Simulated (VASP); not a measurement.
# Al3Ga2P5 in VASP: notebook

The runs below take Al3Ga2P5 through single point, with PBE.

Program: VASP 6.6.1. These are calculated values, not measurements. Logs are shortened: lines on timing, memory, paths and dates and some standing lists are left out, and cuts for length are marked.

## 1. The cell of the first run

It takes space group I-4m2 (No. 119, tetragonal). The conventional cell has a = 3.895 Å, b = 3.895 Å, c = 27.527 Å, α = 90.00°, β = 90.00°, γ = 90.00°. Within 3.1 Å of Al (site symmetry 2mm) lie 4 P at 2.38 Å. Al (site symmetry -4m2) has 4 P at 2.38 Å within 3.1 Å. Within 3.2 Å of Ga (site symmetry 2mm) lie 4 P at 2.39 Å. P (site symmetry 2mm) has 2 Al at 2.38 Å and 2 Ga at 2.39 Å within 3.1 Å. Within 3.2 Å of P (site symmetry -4m2) lie 4 Al at 2.38 Å. Within 3.1 Å of P (site symmetry 2mm) lie 2 Al at 2.38 Å and 2 Ga at 2.39 Å.

## 2. Single point, PBE

Input file INCAR:

```
SYSTEM = Al3Ga2P5
PREC = Accurate
ENCUT = 520
EDIFF = 1E-6
ISMEAR = 0
SIGMA = 0.1
LREAL = .False.
LASPH = .True.
NELM = 80
ALGO = Normal
ISIF = 2
LWAVE = .False.
LCHARG = .False.
GGA = PE
NBANDS = 41
```

Input file KPOINTS:

```
regular mesh
0
Gamma
  4 4 4
  0 0 0
```

Input file POSCAR:

```
Al3Ga2P5
1.0
    0.0000000000     -3.8949485916      0.0000000000
    3.8949485916      0.0000000000      0.0000000000
   -1.9474742958      1.9474742958     13.7636191774
Al Ga P
3 2 5
Direct
    0.2000072244      0.2000072244      0.4000144488
    0.7999927756      0.7999927756      0.5999855512
    0.0000000000      0.0000000000      0.0000000000
    0.5999956589      0.5999956589      0.1999913179
    0.4000043411      0.4000043411      0.8000086821
    0.1502236803      0.6502236803      0.3004473605
    0.7500000000      0.2500000000      0.5000000000
    0.3497763197      0.8497763197      0.6995526395
    0.9502376890      0.4502376890      0.9004753779
    0.5497623110      0.0497623110      0.0995246221
```

Potentials or basis: VASP PAW PBE potentials, release 64 (Al, Ga_d, P).

Run with:

```bash
$ cat potpaw_PBE.64/Al/POTCAR potpaw_PBE.64/Ga_d/POTCAR potpaw_PBE.64/P/POTCAR > POTCAR
$ mpirun -np 1 vasp_std > vasp.out
```

OUTCAR:

```text
SYSTEM = Al3Ga2P5
   PREC = Accurate
   ENCUT = 520
   EDIFF = 1E-6
   ISMEAR = 0
   LREAL = .False.
   LASPH = .True.
   NELM = 80
   ISIF = 2
   GGA = PE

 ion  position               nearest neighbor table
   1  0.200  0.200  0.400-   6 2.38   6 2.38   7 2.38   7 2.38
   2  0.800  0.800  0.600-   8 2.38   8 2.38   7 2.38   7 2.38
   3  0.000  0.000  0.000-  10 2.38   9 2.38  10 2.38   9 2.38
   4  0.600  0.600  0.200-   6 2.39   6 2.39  10 2.39  10 2.39
   5  0.400  0.400  0.800-   8 2.39   8 2.39   9 2.39   9 2.39
   6  0.150  0.650  0.300-   1 2.38   1 2.38   4 2.39   4 2.39
   7  0.750  0.250  0.500-   1 2.38   2 2.38   2 2.38   1 2.38
   8  0.350  0.850  0.700-   2 2.38   2 2.38   5 2.39   5 2.39
   9  0.950  0.450  0.900-   3 2.38   3 2.38   5 2.39   5 2.39
  10  0.550  0.050  0.100-   3 2.38   3 2.38   4 2.39   4 2.39

  LATTYP: Found a body centered tetragonal cell.
 ALAT       =     3.8949485916
 C/A-ratio  =     7.0674202001

  Lattice vectors:

 A1 = (  -1.9474742958,  -1.9474742958, -13.7636191774)
 A2 = (   1.9474742958,   1.9474742958, -13.7636191774)
 A3 = (   1.9474742958,  -1.9474742958,  13.7636191774)

Analysis of symmetry for initial positions (statically):
=====================================================================
 Subroutine PRICEL returns:
 Original cell was already a primitive cell.

 Routine SETGRP: Setting up the symmetry group for a
 body centered tetragonal supercell.

 Subroutine GETGRP returns: Found  8 space group operations
 (whereof  8 operations were pure point group operations)
 out of a pool of 16 trial point group operations.

The static configuration has the point symmetry D_2d.

Analysis of symmetry for dynamics (positions and initial velocities):
=====================================================================
 Subroutine PRICEL returns:
 Original cell was already a primitive cell.

 Routine SETGRP: Setting up the symmetry group for a
 body centered tetragonal supercell.

 Subroutine GETGRP returns: Found  8 space group operations
 (whereof  8 operations were pure point group operations)
 out of a pool of 16 trial point group operations.

The dynamic configuration has the point symmetry D_2d.

 Subroutine INISYM returns: Found  8 space group operations
 (whereof  8 operations are pure point group operations),
 and found     1 'primitive' translations

----------------------------------------------------------------------------------------

                                     Primitive cell

  volume of cell :     208.8027

  direct lattice vectors                    reciprocal lattice vectors
     0.000000000 -3.894948592  0.000000000     0.000000000 -0.256742798  0.036327654
     3.894948592  0.000000000  0.000000000     0.256742798  0.000000000  0.036327654
    -1.947474296  1.947474296 13.763619177     0.000000000  0.000000000  0.072655309

  length of vectors
     3.894948592  3.894948592 14.036471249     0.259300141  0.259300141  0.072655309

  position of ions in fractional coordinates (direct lattice)
     0.200007224  0.200007224  0.400014449
     0.799992776  0.799992776  0.599985551
     0.000000000  0.000000000  0.000000000
     0.599995659  0.599995659  0.199991318
     0.400004341  0.400004341  0.800008682
     0.150223680  0.650223680  0.300447361
     0.750000000  0.250000000  0.500000000
     0.349776320  0.849776320  0.699552639
     0.950237689  0.450237689  0.900475378
     0.549762311  0.049762311  0.099524622

  ion indices of the primitive-cell ions
   primitive index   ion index
                 1           1
                 2           2
                 3           3
                 4           4
                 5           5
                 6           6
                 7           7
                 8           8
                 9           9
                10          10

----------------------------------------------------------------------------------------

 KPOINTS: regular mesh

Automatic generation of k-mesh.
 Grid dimensions read from file:
 generate k-points for:    4    4    4

 Generating k-lattice:

  Cartesian coordinates                     Fractional coordinates (reciprocal lattice)
     0.000000000 -0.064185700  0.009081914     0.250000000  0.000000000  0.000000000
     0.064185700  0.000000000  0.009081914     0.000000000  0.250000000  0.000000000
     0.000000000  0.000000000  0.018163827     0.000000000  0.000000000  0.250000000

  Length of vectors
     0.064825035  0.064825035  0.018163827

  Shift w.r.t. Gamma in fractional coordinates (k-lattice)
     0.000000000  0.000000000  0.000000000

 Subroutine IBZKPT returns following result:
 ===========================================

 Found     13 irreducible k-points:

 Following reciprocal coordinates:
            Coordinates               Weight
  0.000000  0.000000  0.000000      1.000000
  0.250000  0.000000  0.000000      8.000000
  0.500000  0.000000  0.000000      4.000000
  0.250000  0.250000  0.000000      8.000000
  0.500000  0.250000  0.000000     16.000000
 -0.250000  0.250000  0.000000      4.000000
  0.500000  0.500000  0.000000      2.000000
  0.000000  0.000000  0.250000      2.000000
  0.250000  0.000000  0.250000      8.000000
  0.500000  0.000000  0.250000      4.000000
  0.250000  0.250000  0.250000      4.000000
  0.500000  0.500000  0.250000      2.000000
  0.000000  0.000000  0.500000      1.000000
   k-points           NKPTS =     13   k-points in BZ     NKDIM =     13   number of bands    NBANDS=     41
   number of dos      NEDOS =    301   number of ions     NIONS =     10
   total plane-waves  NPLWV =  97200
   dimension x,y,z NGX =    30 NGY =   30 NGZ =  108
   dimension x,y,z NGXF=    60 NGYF=   60 NGZF=  216
   ions per type =               3   2   5
   NGX,Y,Z   is equivalent  to a cutoff of  12.80, 12.80, 12.79 a.u.
   NGXF,Y,Z  is equivalent  to a cutoff of  25.61, 25.61, 25.58 a.u.
 SYSTEM =  Al3Ga2P5
   PREC   = accura    normal or accurate (medium, high low for compatibility)
   ISTART =      0    job   : 0-new  1-cont  2-samecut
   ICHARG =      2    charge: 1-file 2-atom 10-const
   ISPIN  =      1    spin polarized calculation?
   LNONCOLLINEAR =      F non collinear calculations
   LSORBIT =      F    spin-orbit coupling
   LASPH  =      T    aspherical Exc in radial PAW
   ENCUT  =  520.0 eV  38.22 Ry    6.18 a.u.   7.24  7.24 26.10*2*pi/ulx,y,z
   NELM   =     80;   NELMIN=  2; NELMDL= -5     # of ELM steps
   EDIFF  = 0.1E-05   stopping-criterion for ELM
   LREAL  =      F    real-space projection
[... 7 lines left out ...]
   TEBEG  =    0.0;   TEEND  =   0.0 temperature during run
   PSTRESS=    0.0 pullay stress
   NELECT =      60.0000    total number of electrons
   NUPDOWN=      -1.0000    fix difference up-down
   EMIN   =  10.00;   EMAX   =-10.00  energy-range for DOS
   EFERMI =   0.00;   METHOD = LEGACY
   ISMEAR =     0;   SIGMA  =   0.10  broadening in eV -4-tet -1-fermi 0-gaus
   EFERMI_NEDOS =   21; number of points for ismear=-14 and -15
   IALGO  =     38    algorithm
   IMIX   =      4    mixing-type and parameters
     AMIX     =   0.40;   BMIX     =  1.00
     AMIX_MAG =   1.60;   BMIX_MAG =  1.00
  volume/ion in A,a.u.               =      20.88       140.91
  Fermi-wavevector in a.u.,A,eV,Ry     =   1.080305  2.041481 15.878812  1.167060
  Thomas-Fermi vector in A             =   2.216293
   LORBIT       =      0    0 simple, 1 ext, 2 COOP (PROOUT), +10 PAW based schemes
   GGA     = PE    functional components
   LHFCALC =     F    Hartree Fock is set to
   AEXX    =    0.0000 exact exchange contribution
   IVDW    =     0    specifies the selected vdW correction
   LEPSILON=     F    determine dielectric tensor
   LRPA    =     F    only Hartree local field effects (RPA)
 non-spin polarized calculation
 Gauss-broadening in eV      SIGMA  =   0.10
  energy-cutoff  :      520.00
  volume of cell :      208.80
 maximum number of plane-waves:      5652
 NGX is ok and might be reduce to    30

 number of electron      60.0000016 magnetization

 Free energy of the ion-electron system (eV)
  ---------------------------------------------------
  ext. energy  EPLUGINS =         0.00000000
  ---------------------------------------------------
  free energy    TOTEN  =       -49.18357638 eV

  energy without entropy =      -49.18357638  energy(sigma->0) =      -49.18357638

 E-fermi :   4.8452     XC(G=0):  -9.3365

 val. band max:        4.3579839532   @ k =   0.0000   0.0000   0.0000
 cond. band min:       5.9923926713   @ k =   0.5000   0.5000   0.0000
 fundamental gap:      1.6344087180
 Fermi energy:         4.8452049069

 k-point     1 :       0.0000    0.0000    0.0000
  band No.  band energies     occupation
      1      -9.9684      2.00000
      2      -9.9662      2.00000
      3      -9.8901      2.00000
      4      -9.8901      2.00000
      5      -9.8899      2.00000
      6      -9.8899      2.00000
[... 33 lines left out ...]
     40       8.6159      0.00000
     41       8.6252      0.00000

 k-point     2 :       0.2500    0.0000    0.0000
  band No.  band energies     occupation
      1      -9.9564      2.00000
      2      -9.9542      2.00000
      3      -9.9092      2.00000
      4      -9.9090      2.00000
      5      -9.8891      2.00000
      6      -9.8889      2.00000
[... 33 lines left out ...]
     40       9.4104      0.00000
     41       9.5109      0.00000

 k-point     3 :       0.5000    0.0000    0.0000
  band No.  band energies     occupation
      1      -9.9520      2.00000
      2      -9.9499      2.00000
      3      -9.9209      2.00000
      4      -9.9207      2.00000
      5      -9.8881      2.00000
      6      -9.8879      2.00000
[... 391 lines left out ...]
      2      -9.9439      2.00000
      3      -9.9427      2.00000
      4      -9.9427      2.00000
      5      -9.8563      2.00000
      6      -9.8563      2.00000
[... 33 lines left out ...]
     40       9.7594      0.00000
     41      10.5062      0.00000

 k-point    13 :       0.0000    0.0000    0.5000
  band No.  band energies     occupation
      1      -9.9682      2.00000
      2      -9.9664      2.00000
      3      -9.8901      2.00000
      4      -9.8901      2.00000
      5      -9.8899      2.00000
      6      -9.8899      2.00000
[... 33 lines left out ...]
     40       8.2370      0.00000
     41       9.1380      0.00000

------------------------ aborting loop because EDIFF is reached ----------------------------------------

  FORCE on cell =-STRESS in cart. coord.  units (eV):
  Direction    XX          YY          ZZ          XY          YZ          ZX
  --------------------------------------------------------------------------------------
  -------------------------------------------------------------------------------------
  Total        0.4676856      0.4676856     -0.6209467      0.0000000      0.0000000      0.0000000
  in kB        3.5886280      3.5886280     -4.7646256      0.0000000      0.0000000      0.0000000
  external PRESSURE =       0.8042101 kB  Pullay stress =       0.0000000 kB

 VOLUME and BASIS-vectors are now :
 -----------------------------------------------------------------------------
  energy-cutoff  :      520.00
  volume of cell :      208.80
      direct lattice vectors                 reciprocal lattice vectors
     0.000000000 -3.894948592  0.000000000     0.000000000 -0.256742798  0.036327654
     3.894948592  0.000000000  0.000000000     0.256742798  0.000000000  0.036327654
    -1.947474296  1.947474296 13.763619177     0.000000000  0.000000000  0.072655309

 POSITION                                       TOTAL-FORCE (eV/Angst)
 -----------------------------------------------------------------------------------
     -0.00000      0.00000      5.50565        -0.000000     -0.000000     -0.003839
      1.94747     -1.94747      8.25797        -0.000000     -0.000000      0.003839
      0.00000      0.00000      0.00000        -0.000000     -0.000000      0.000000
      1.94747     -1.94747      2.75260        -0.000000      0.000000     -0.002135
      0.00000     -0.00000     11.01101         0.000000     -0.000000      0.002135
      1.94747     -0.00000      4.13524         0.000000     -0.000000      0.020529
      0.00000     -1.94747      6.88181        -0.000000     -0.000000      0.000000
      1.94747      0.00000      9.62838        -0.000000      0.000000     -0.020529
      0.00000     -1.94747     12.39380        -0.000000      0.000000      0.020406
     -0.00000     -1.94747      1.36982         0.000000     -0.000000     -0.020406
 -----------------------------------------------------------------------------------
    total drift:                                0.000011      0.000011      0.000000

  FREE ENERGIE OF THE ION-ELECTRON SYSTEM (eV)
  ---------------------------------------------------
  free  energy   TOTEN  =       -49.1835763794 eV

  energy  without entropy=      -49.1835763794  energy(sigma->0) =      -49.18357638
```

Wall time 3 min (1 thread of AMD EPYC 7R43 (Zen 3), shared host); peak memory 0.3 GiB.

What came out:

```yaml
Free_energy: -49.1836 eV
Pressure: 0.1 GPa
Largest_force: 0.021 eV/Å
Band_gap_on_the_k_mesh: 1.63 eV (least direct gap 1.65 eV)
```

Forces on the atoms (eV/Å):
```
Al   0.000  0.000 -0.004
Al   0.000  0.000  0.004
Al   0.000  0.000  0.000
Ga   0.000  0.000 -0.002
Ga   0.000  0.000  0.002
P    0.000  0.000  0.021
P    0.000  0.000  0.000
P    0.000  0.000 -0.021
P    0.000  0.000  0.020
P    0.000  0.000 -0.020
```

[end of part 1 of 2]
